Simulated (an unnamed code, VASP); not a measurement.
# Ir: VASP beside the unnamed code

```
Ir
1.0
     2.80811    0.00000    0.00000
    -1.40406    2.43190    0.00000
     0.00000    0.00000    4.28380
Ir
2
Cartesian
  0.0000 1.6213 1.0709
  1.4041 0.8106 3.2128
```

Change from the starting cell: strain_z_fixed_volume = -0.04.

Alike in both runs: functional PBE; k mesh 11 × 11 × 6; occupations fermi-dirac, width 0.05 eV; no spin polarisation.

|  | VASP | unnamed code |
| --- | --- | --- |
| version | VASP 6.6.1 | unnamed code |
| potentials or method | VASP PAW PBE potentials, release 64 (Ir), cutoff 500 eV | all-electron LAPW, scalar-relativistic |
| task | single point | band structure |

```csv
,VASP,unnamed code,unnamed code less VASP
gap on the k mesh at the Fermi level (eV),none,none,-
pressure (GPa),0.9,0.4,-0.51
"traceless stress, the component that is largest in VASP (GPa)",12.09,12.09,0.000
```

A gap of «none» marks a metal or a gap that the smearing closes. The unnamed code ran all-electron here, and VASP with PAW potentials.

Neither program's run includes spin-orbit coupling.

Time and hardware:

- unnamed code: 23 s of wall time on 1 thread of an Intel Xeon 6975P-C (Granite Rapids), started by `dft run input.yaml --threads 1 --pin off --max-ram 3072MiB --backend cpu --events-out ev --progress --plain --runs-dir out`.

Each run was timed once on a host shared with other jobs, which can slow it. A time includes anything else that the run computed. The unnamed code was a development build.
